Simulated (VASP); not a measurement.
A run of VASP 6.6.1 is set up as follows.

Contents of INCAR:

```
SYSTEM = CaH8Cl2O4
PREC = Accurate
ENCUT = 520
EDIFF = 1E-6
ISMEAR = -1
SIGMA = 0.05
LREAL = .FALSE.
LASPH = .TRUE.
NELM = 120
ALGO = Normal
ISIF = 2
LWAVE = .FALSE.
LCHARG = .FALSE.
GGA = PE
IVDW = 12
NBANDS = 41
GGA_COMPAT = .FALSE.
```

File KPOINTS:

```
Automatic mesh
0
G
  1 1 1
  0 0 0
```

Contents of POSCAR:

```
CaH8Cl2O4
1.0
    6.2299620000      0.0000000000      0.0000000000
    0.0000000000      6.2299620000      0.0000000000
    0.0000000000      0.0000000000      6.2299620000
O H Ca Cl
4 8 1 2
Direct
    0.5051716206      0.8780310377      0.2898091513
    0.7366818610      0.0415251329      0.6896029221
    0.0514288851      0.4324905995      0.3256039122
    0.5440964166      0.6384629633      0.6658307065
    0.6568097847      0.8811289700      0.2284765140
    0.4196333782      0.9762820383      0.2038535709
    0.8368911399      0.0021027416      0.7999085709
    0.6419942850      0.1212848489      0.7835200279
    0.0293260216      0.3194240992      0.2348328930
    0.0152809921      0.5634705316      0.2385568323
    0.6102765956      0.7831026899      0.6835996752
    0.5364880235      0.5708221013      0.8042745686
    0.4257489853      0.5088795084      0.3542718238
   -0.0261157291      0.8150611513      1.0812586016
    0.4191357829      0.2890868355      0.9882724806
```

Potentials or basis: VASP PAW PBE potentials, release 64 (O, H, Ca_sv, Cl).

Launch:

```sh
$ cat potpaw_PBE.64/O/POTCAR potpaw_PBE.64/H/POTCAR potpaw_PBE.64/Ca_sv/POTCAR potpaw_PBE.64/Cl/POTCAR > POTCAR
$ mpirun -np 1 vasp_gam > vasp.out
```

Problem. Estimate the pressure.

Solution. 1.2 GPa.

Problem. Predict the largest force.

Solution. 3.802 eV/Å.

Problem. What does it give for the dispersion energy per atom?

Solution. -0.055 eV.

Stress tensor (GPa, compression positive):
```
-0.27 -0.73  0.70
-0.73  1.67  0.26
 0.70  0.26  2.21
```

Caveat: the k points lie up to 1.01 Å⁻¹ apart, too coarse for converged energies, forces and pressures.

The PBE+D3(BJ) single point behind this (15 atoms in its input) took 22 s of wall time on one MPI rank of Intel Xeon Platinum 8259CL (Skylake/Cascade Lake). The host was shared with other jobs, which can slow a run.
